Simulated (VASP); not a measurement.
Runs of VASP 6.6.1 on BP. The structure is that of space group F-43m (No. 216), or close to it. The cells are those of the table. 

| task | level | cell | k mesh | grid for exact exchange (PRECFOCK) | share of exact exchange | screening parameter | gap on the mesh (eV) | pressure (GPa) |
| --- | --- | --- | --- | --- | --- | --- | --- | --- |
| dielectric tensor | r2SCAN | a = 3.304 Å, angles 60.0°, 2 atoms | 8 × 8 × 8 | - | - | - | 1.58 | - |
| dielectric tensor | r2SCAN | a = 3.336 Å, angles 60.0°, 2 atoms | 8 × 8 × 8 | - | - | - | 1.61 | - |
| single point | HSE06 | a = 3.336 Å, angles 60.0°, 2 atoms | 6 × 6 × 6 | Normal | 0.25 | 0.2079 1/Å | 2.23 | -17.7 |
| single point | HSE06 | a = 3.176 Å, angles 60.0°, 2 atoms | 6 × 6 × 6 | Normal | 0.25 | 0.2079 1/Å | 2.00 | (b) |
| single point | HSE06 | a = 3.240 Å, angles 60.0°, 2 atoms | 6 × 6 × 6 | Normal | 0.25 | 0.2079 1/Å | 2.12 | (a) |
| single point | HSE06 | a = 3.112 Å, angles 60.0°, 2 atoms | 6 × 6 × 6 | Normal | 0.25 | 0.2079 1/Å | 1.87 | 16.3 |
| single point | HSE06 | a = 3.080 Å, angles 60.0°, 2 atoms | 6 × 6 × 6 | Normal | 0.25 | 0.2079 1/Å | 1.80 | 23.9 |
| dielectric tensor | r2SCAN | a = 3.272 Å, angles 60.0°, 2 atoms | 8 × 8 × 8 | - | - | - | (c) | - |

Alike in all rows: potentials or basis VASP PAW PBE potentials, release 64 (B, P); no spin polarisation; cutoff (eV) 520; smearing gaussian 0.01 eV.

Q: Estimate the missing entries.

A: (a) -6.6; (b) 3.5; (c) 1.55.

Caveats: the PAW data sets were made with another functional, which shifts forces and pressure a little; the cell stands under pressure (at least some runs); the cell stands under tension (at least some runs).

A k mesh can miss the band edges.

Run times: 8 timed runs behind this (inputs of 2 atoms) took 6.3 to 23 min of wall time each (median 12 min), on one MPI rank of Intel Xeon Platinum 8175M (Skylake/Cascade Lake) or Intel Xeon Platinum 8488C (Sapphire Rapids). Launch command: `mpirun -np 1 vasp_std > vasp.out`. The hosts were shared, so the times are rough.
